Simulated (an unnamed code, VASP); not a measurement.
## Al2Cu in VASP and in the unnamed code

```
CELL_PARAMETERS angstrom
3.95634 0.00000 0.00000
0.00000 3.95634 0.00000
0.00000 0.00000 6.06635
ATOMIC_POSITIONS crystal
Al 0.09401 0.68441 0.83830
Al 0.90599 0.31559 0.83830
Al 0.31559 0.09401 0.83830
Al 0.68441 0.90599 0.83830
Cu 0.50000 0.50000 0.98018
Cu 0.50000 0.50000 0.50998
```

Alike in both runs: task single point; functional PBE; k mesh 4 × 4 × 4; occupations gaussian, width 0.1 eV; no spin polarisation.

|  | VASP | unnamed code |
| --- | --- | --- |
| version | VASP 6.6.1 | unnamed code |
| potentials or method | VASP PAW PBE potentials, release 64 (Al, Cu) | scalar-relativistic, plane waves, PAW |
| plane-wave cutoff (eV) | 520 | 420 |
| valence electrons in the cell | 34 | 50 |

```csv
,VASP,unnamed code,unnamed code less VASP
gap on the k mesh at the Fermi level (eV),none,none,-
rms of the force components (eV/Å),6.333,6.367,+0.0347
```

Atom by atom the forces differ by 0.063 eV/Å (rms over components). A gap of «none» marks a metal or a gap that the smearing closes. VASP's potentials hold 34 valence electrons a cell and the unnamed code's 50, so a difference there can come from the potentials and not from the codes.

The k mesh is coarse, so the values compare programs but aren't converged.

How long it took:

- unnamed code: 4.3 s of wall time on 1 thread of an Intel Xeon Platinum 8488C (Sapphire Rapids), started by `dft run input.yaml --threads 1 --pin off --max-ram 2560MiB --backend cpu --events-out ev --progress --plain --runs-dir out`.

Each time is that of a single run on a host shared with other jobs, which can slow it. A time includes anything else that the run computed. The unnamed code was a development build. These times show the scale of the cost.
